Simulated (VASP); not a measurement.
## RaSi2: relaxation of shape and atoms at fixed volume with PBE

Crystal: RaSi2.

```
Ra Si
1.0
     4.34714    0.00000    0.00000
    -2.17357    3.76473    0.00000
     0.00000    0.00000    5.34379
Ra Si
1 2
Direct
  0.00000 0.00000 0.00000
  0.33333 0.66667 0.50000
  0.66667 0.33333 0.50000
```

```
Program                : VASP 6.6.1
Task                   : relaxation of shape and atoms at fixed volume
Functional             : PBE
Potentials or basis    : VASP PAW PBE potentials, release 64 (Ra_sv, Si)
Cutoff                 : 500 eV
k mesh                 : 4 × 4 × 4
Occupations            : gaussian, width 0.05 eV
Spin                   : no spin polarisation
Dipole correction      : no
Further INCAR settings : ALGO = Normal; EDIFF = 1e-07; IBRION = 2; EDIFFG = -0.04; NSW = 60; ISIF = 4
```

The pressure after relaxing is -3.3 GPa and the band gap on the k mesh is zero (bands 9 and 10 overlap by 0.68 eV).

Stress tensor (GPa, compression positive):
```
-3.35  0.00  0.00
 0.00 -3.35  0.00
 0.00  0.00 -3.10
```

Final structure:
```cif
data_structure
_symmetry_space_group_name_H-M 'P 1'
_symmetry_Int_Tables_number 1
_cell_length_a 4.3471
_cell_length_b 4.3471
_cell_length_c 5.3438
_cell_angle_alpha 90.000
_cell_angle_beta 90.000
_cell_angle_gamma 120.000
_cell_volume 87.46
loop_
_atom_site_label
_atom_site_type_symbol
_atom_site_fract_x
_atom_site_fract_y
_atom_site_fract_z
_atom_site_occupancy
Ra1 Ra 0.00000 0.00000 0.00000 1
Si1 Si 0.33333 0.66667 0.50000 1
Si2 Si 0.66667 0.33333 0.50000 1
```

Levels at points of the mesh, in eV from the Fermi level:
```tsv
k point	band 6	band 7	band 8	band 9	band 10	band 11	band 12	band 13
(0.00, 0.00, 0.00)	-1.80	-1.80	-1.69	-1.34	-0.44	2.02	2.02	4.02
(0.50, 0.00, 0.00)	-6.98	-2.56	-2.01	-0.84	0.54	1.70	3.18	4.10
(0.00, 0.00, 0.50)	-3.82	-1.66	-1.66	-1.16	1.19	1.19	2.17	2.72
(0.50, 0.00, 0.50)	-6.45	-2.90	-1.45	-0.82	0.27	3.41	3.99	5.33
```

Run time: 30 s on 1 thread of Intel Xeon 8259CL, with other jobs on the host, peak memory 0.2 GiB.

Caveat: the k points lie up to 0.42 Å⁻¹ apart in the final cell, too coarse for converged energies and pressures of a metal; spin-orbit coupling is left out, which moves the levels of the heavy elements.
